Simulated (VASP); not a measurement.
# AlN in VASP: single point with PBE+D3(BJ)

Aim: the single point of AlN with PBE+D3(BJ).

Program: VASP 6.6.1. These are calculated values, not measurements. Logs are shortened: lines on timing, memory, paths and dates and some standing lists are left out, and cuts for length are marked.

### 1 The cell of the first run

The cell holds a slab with vacuum, 4 atoms: a = 3.121 Å, b = 3.121 Å, c = 17.500 Å, α = 90.00°, β = 90.00°, γ = 120.00°.

### 2 Single point, PBE+D3(BJ) (layers slid over each other, then relaxed in part)

INCAR

```
SYSTEM = AlN
PREC = Accurate
ENCUT = 520
EDIFF = 1E-6
ISMEAR = 0
SIGMA = 0.05
LREAL = .FALSE.
LASPH = .TRUE.
NELM = 120
ALGO = Normal
ISIF = 2
LWAVE = .FALSE.
LCHARG = .FALSE.
LDIPOL = .TRUE.
IDIPOL = 3
DIPOL = 0.5 0.5 0.359
GGA = PE
IVDW = 12
NBANDS = 16
GGA_COMPAT = .FALSE.
NELMDL = -8
```

KPOINTS

```
Automatic mesh
0
G
  9 9 1
  0 0 0
```

POSCAR

```
AlN
1.0
    3.1210850423      0.0000000000      0.0000000000
   -1.5605425212      2.7029389340      0.0000000000
    0.0000000000      0.0000000000     17.5000000000
Al N
2 2
Direct
    0.3333333333      0.6666666667      0.2571428571
    0.6666666667      0.8333333334      0.4600545171
    0.6666666667      0.3333333334      0.2563862533
    0.3333333333      1.1666666666      0.4608215978
```

Potentials or basis: VASP PAW PBE potentials, release 64 (Al, N).

Run with:

```
$ cat potpaw_PBE.64/Al/POTCAR potpaw_PBE.64/N/POTCAR > POTCAR
$ mpirun -np 1 vasp_std > vasp.out
```

OUTCAR:

```text
SYSTEM = AlN
   PREC = Accurate
   ENCUT = 520
   EDIFF = 1E-6
   ISMEAR = 0
   LREAL = .FALSE.
   LASPH = .TRUE.
   NELM = 120
   ISIF = 2
   GGA = PE
   IVDW = 12
   NELMDL = -8
 IVDW          = 12

 ion  position               nearest neighbor table
   1  0.333  0.667  0.257-   3 1.80   3 1.80   3 1.80
   2  0.667  0.833  0.460-   4 1.80   4 1.80   4 1.80
   3  0.667  0.333  0.256-   1 1.80   1 1.80   1 1.80
   4  0.333  0.167  0.461-   2 1.80   2 1.80   2 1.80

  LATTYP: Found a hexagonal cell.
 ALAT       =     3.1210850423
 C/A-ratio  =     5.6070244043

  Lattice vectors:

 A1 = (   3.1210850423,   0.0000000000,   0.0000000000)
 A2 = (  -1.5605425212,   2.7029389340,   0.0000000000)
 A3 = (   0.0000000000,   0.0000000000,  17.5000000000)

Analysis of symmetry for initial positions (statically):
=====================================================================
 Subroutine PRICEL returns:
 Original cell was already a primitive cell.

 Routine SETGRP: Setting up the symmetry group for a
 hexagonal supercell.

 Subroutine GETGRP returns: Found  2 space group operations
 (whereof  2 operations were pure point group operations)
 out of a pool of 24 trial point group operations.

The static configuration has the point symmetry C_1h.

Analysis of symmetry for dynamics (positions and initial velocities):
=====================================================================
 Subroutine PRICEL returns:
 Original cell was already a primitive cell.

 Routine SETGRP: Setting up the symmetry group for a
 hexagonal supercell.

 Subroutine GETGRP returns: Found  2 space group operations
 (whereof  2 operations were pure point group operations)
 out of a pool of 24 trial point group operations.

The dynamic configuration has the point symmetry C_1h.

 Subroutine INISYM returns: Found  2 space group operations
 (whereof  2 operations are pure point group operations),
 and found     1 'primitive' translations

----------------------------------------------------------------------------------------

                                     Primitive cell

  volume of cell :     147.6318

  direct lattice vectors                    reciprocal lattice vectors
     3.121085042  0.000000000  0.000000000     0.320401395  0.184983831  0.000000000
    -1.560542521  2.702938934  0.000000000     0.000000000  0.369967663  0.000000000
     0.000000000  0.000000000 17.500000000     0.000000000  0.000000000  0.057142857

  length of vectors
     3.121085042  3.121085042 17.500000000     0.369967663  0.369967663  0.057142857

  position of ions in fractional coordinates (direct lattice)
     0.333333333  0.666666667  0.257142857
     0.666666667  0.833333333  0.460054517
     0.666666667  0.333333333  0.256386253
     0.333333333  0.166666667  0.460821598

  ion indices of the primitive-cell ions
   primitive index   ion index
                 1           1
                 2           2
                 3           3
                 4           4

----------------------------------------------------------------------------------------

 KPOINTS: Automatic mesh

Automatic generation of k-mesh.
 Grid dimensions read from file:
 generate k-points for:    9    9    1

 Generating k-lattice:

  Cartesian coordinates                     Fractional coordinates (reciprocal lattice)
     0.035600155  0.020553759  0.000000000     0.111111111 -0.000000000  0.000000000
     0.000000000  0.041107518  0.000000000     0.000000000  0.111111111  0.000000000
     0.000000000  0.000000000  0.057142857     0.000000000  0.000000000  1.000000000

  Length of vectors
     0.041107518  0.041107518  0.057142857

  Shift w.r.t. Gamma in fractional coordinates (k-lattice)
     0.000000000  0.000000000  0.000000000

 Subroutine IBZKPT returns following result:
 ===========================================

 Found     25 irreducible k-points:

 Following reciprocal coordinates:
            Coordinates               Weight
  0.000000  0.000000  0.000000      1.000000
  0.111111  0.000000  0.000000      2.000000
  0.000000  0.111111  0.000000      4.000000
  0.222222  0.000000  0.000000      2.000000
  0.000000  0.222222  0.000000      4.000000
  0.333333  0.000000  0.000000      2.000000
[... 16 lines left out ...]
 -0.222222 -0.444444  0.000000      4.000000
  0.444444  0.333333  0.000000      4.000000
   k-points           NKPTS =     25   k-points in BZ     NKDIM =     25   number of bands    NBANDS=     16
   number of dos      NEDOS =    301   number of ions     NIONS =      4
   total plane-waves  NPLWV =  80640
   dimension x,y,z NGX =    24 NGY =   24 NGZ =  140
   dimension x,y,z NGXF=    48 NGYF=   48 NGZF=  280
   ions per type =               2   2
   NGX,Y,Z   is equivalent  to a cutoff of  12.78, 12.78, 13.30 a.u.
   NGXF,Y,Z  is equivalent  to a cutoff of  25.57, 25.57, 26.60 a.u.
 SYSTEM =  AlN
   PREC   = accura    normal or accurate (medium, high low for compatibility)
   ISTART =      0    job   : 0-new  1-cont  2-samecut
   ICHARG =      2    charge: 1-file 2-atom 10-const
   ISPIN  =      1    spin polarized calculation?
   LNONCOLLINEAR =      F non collinear calculations
   LSORBIT =      F    spin-orbit coupling
   LASPH  =      T    aspherical Exc in radial PAW
   ENCUT  =  520.0 eV  38.22 Ry    6.18 a.u.   5.80  5.80 32.54*2*pi/ulx,y,z
   NELM   =    120;   NELMIN=  2; NELMDL= -8     # of ELM steps
   EDIFF  = 0.1E-05   stopping-criterion for ELM
   LREAL  =      F    real-space projection
   EDIFFG = 0.1E-04   stopping-criterion for IOM
   NSW    =      0    number of steps for IOM
   IBRION =     -1    ionic relax: 0-MD 1-quasi-New 2-CG
   NFREE  =      0    steps in history (QN), initial steepest desc. (CG)
   ISIF   =      2    stress and relaxation
   ISYM   =      2    0-nonsym 1-usesym 2-fastsym
   POTIM  = 0.5000    time-step for ionic-motion
   TEBEG  =    0.0;   TEEND  =   0.0 temperature during run
   PSTRESS=    0.0 pullay stress
   NELECT =      16.0000    total number of electrons
   NUPDOWN=      -1.0000    fix difference up-down
   EMIN   =  10.00;   EMAX   =-10.00  energy-range for DOS
   EFERMI =   0.00;   METHOD = LEGACY
   ISMEAR =     0;   SIGMA  =   0.05  broadening in eV -4-tet -1-fermi 0-gaus
   EFERMI_NEDOS =   21; number of points for ismear=-14 and -15
   IALGO  =     38    algorithm
   IMIX   =      4    mixing-type and parameters
     AMIX     =   0.40;   BMIX     =  1.00
     AMIX_MAG =   1.60;   BMIX_MAG =  1.00
  volume/ion in A,a.u.               =      36.91       249.07
  Fermi-wavevector in a.u.,A,eV,Ry     =   0.780527  1.474983  8.288984  0.609223
  Thomas-Fermi vector in A             =   1.883857
   LORBIT       =      0    0 simple, 1 ext, 2 COOP (PROOUT), +10 PAW based schemes
   GGA     = PE    functional components
   LHFCALC =     F    Hartree Fock is set to
   AEXX    =    0.0000 exact exchange contribution
   IVDW    =    12    specifies the selected vdW correction
   LEPSILON=     F    determine dielectric tensor
   LRPA    =     F    only Hartree local field effects (RPA)
 non-spin polarized calculation
 Gauss-broadening in eV      SIGMA  =   0.05
  energy-cutoff  :      520.00
  volume of cell :      147.63
 maximum number of plane-waves:      4006
   NGX = 11   NGY = 11   NGZ = 65

 dipolmoment           0.000000      0.000000     -0.000096 electrons x Angstroem

 number of electron      15.9999999 magnetization

 dipolmoment           0.000000      0.000000      0.000081 electrons x Angstroem

 Free energy of the ion-electron system (eV)
  ---------------------------------------------------
  ext. energy  EPLUGINS =         0.00000000
  ---------------------------------------------------
  free energy    TOTEN  =       -27.72139162 eV

  energy without entropy =      -27.72139162  energy(sigma->0) =      -27.72139162

 E-fermi :  -1.7495     XC(G=0):  -4.2178

 val. band max:       -1.9649320140   @ k =   0.3333   0.3333   0.0000
 cond. band min:       0.3890681644   @ k =   0.0000   0.0000   0.0000
 fundamental gap:      2.3540001784
 Fermi energy:        -1.7495254723

 k-point     1 :       0.0000    0.0000    0.0000
  band No.  band energies     occupation
      1     -15.9189      2.00000
      2     -15.7832      2.00000
      3      -5.0596      2.00000
      4      -3.8091      2.00000
      5      -2.8764      2.00000
      6      -2.8594      2.00000
[... 8 lines left out ...]
     15       6.1568      0.00000
     16       8.1477      0.00000

 k-point     2 :       0.1111    0.0000    0.0000
  band No.  band energies     occupation
      1     -15.7844      2.00000
      2     -15.6535      2.00000
      3      -4.8867      2.00000
      4      -3.7209      2.00000
      5      -3.5017      2.00000
      6      -3.4101      2.00000
[... 8 lines left out ...]
     15       6.2722      0.00000
     16       8.2247      0.00000

 k-point     3 :       0.0000    0.1111    0.0000
  band No.  band energies     occupation
      1     -15.7843      2.00000
      2     -15.6533      2.00000
      3      -4.8867      2.00000
      4      -3.7123      2.00000
      5      -3.5355      2.00000
      6      -3.4014      2.00000
[... 8 lines left out ...]
     15       6.2707      0.00000
     16       8.2416      0.00000
[... 362 lines left out ...]
 k-point    23 :      -0.2222   -0.4444    0.0000
  band No.  band energies     occupation
      1     -14.3912      2.00000
      2     -14.3303      2.00000
      3      -6.5698      2.00000
      4      -6.3456      2.00000
      5      -4.9648      2.00000
      6      -4.8719      2.00000
[... 8 lines left out ...]
     15       7.6433      0.00000
     16       8.0090      0.00000

 k-point    24 :       0.4444    0.3333    0.0000
  band No.  band energies     occupation
      1     -14.3902      2.00000
      2     -14.3324      2.00000
      3      -6.5524      2.00000
      4      -6.3485      2.00000
      5      -4.9861      2.00000
      6      -4.8624      2.00000
[... 8 lines left out ...]
     15       7.8190      0.00000
     16       8.0030      0.00000

 [... further k-points ...]

------------------------ aborting loop because EDIFF is reached ----------------------------------------

 vacuum level on the upper side and lower side of the slab       (xc-potential included)        -0.161        -0.163

 Edisp (eV)   -0.53497

 E8    (eV) :    -0.2162

  FORCE on cell =-STRESS in cart. coord.  units (eV):
  Direction    XX          YY          ZZ          XY          YZ          ZX
  --------------------------------------------------------------------------------------
  -------------------------------------------------------------------------------------
  Total      -0.06067    -0.25593    -0.02951     0.16909    -0.03842    -0.06654
  in kB      -0.65847    -2.77744    -0.32029     1.83508    -0.41692    -0.72213
  external pressure =       -1.25 kB  Pullay stress =        0.00 kB

 VOLUME and BASIS-vectors are now :
 -----------------------------------------------------------------------------
  energy-cutoff  :      520.00
  volume of cell :      147.63
      direct lattice vectors                 reciprocal lattice vectors
     3.121085042  0.000000000  0.000000000     0.320401395  0.184983831  0.000000000
    -1.560542521  2.702938934  0.000000000     0.000000000  0.369967663  0.000000000
     0.000000000  0.000000000 17.500000000     0.000000000  0.000000000  0.057142857

 POSITION                                       TOTAL-FORCE (eV/Angst)
 -----------------------------------------------------------------------------------
     -0.00000      1.80196      4.50000        -0.041891     -0.024186      0.000502
      0.78027      2.25245      8.05095         0.041893      0.024187      0.000583
      1.56054      0.90098      4.48676         0.060224      0.034771     -0.000787
      0.78027      0.45049      8.06438        -0.060226     -0.034772     -0.000298
 -----------------------------------------------------------------------------------
    total drift:                                0.000000      0.000000      0.000029

  FREE ENERGIE OF THE ION-ELECTRON SYSTEM (eV)
  ---------------------------------------------------
  free  energy   TOTEN  =       -28.2563602591 eV

  energy  without entropy=      -28.2563602591  energy(sigma->0) =      -28.25636026

 vacuum level on the upper side and lower side of the slab         3.123         3.123
```

Wall time 83 s (1 thread of Intel Xeon (Emerald Rapids), shared host); peak memory 0.28 GiB.

What came out:

- Free energy: -28.2564 eV
- Largest force: 0.070 eV/Å
- Band gap on the k mesh: 2.35 eV (least direct gap 3.24 eV)
- Dispersion energy per atom: -0.134 eV

Forces in eV/Å, atoms in the order of the input:
```
Al  -0.042 -0.024  0.001
Al   0.042  0.024  0.001
N    0.060  0.035 -0.001
N   -0.060 -0.035  0.000
```

Caveat: the cell differs from its parent crystal (layers slid over each other, then relaxed in part).
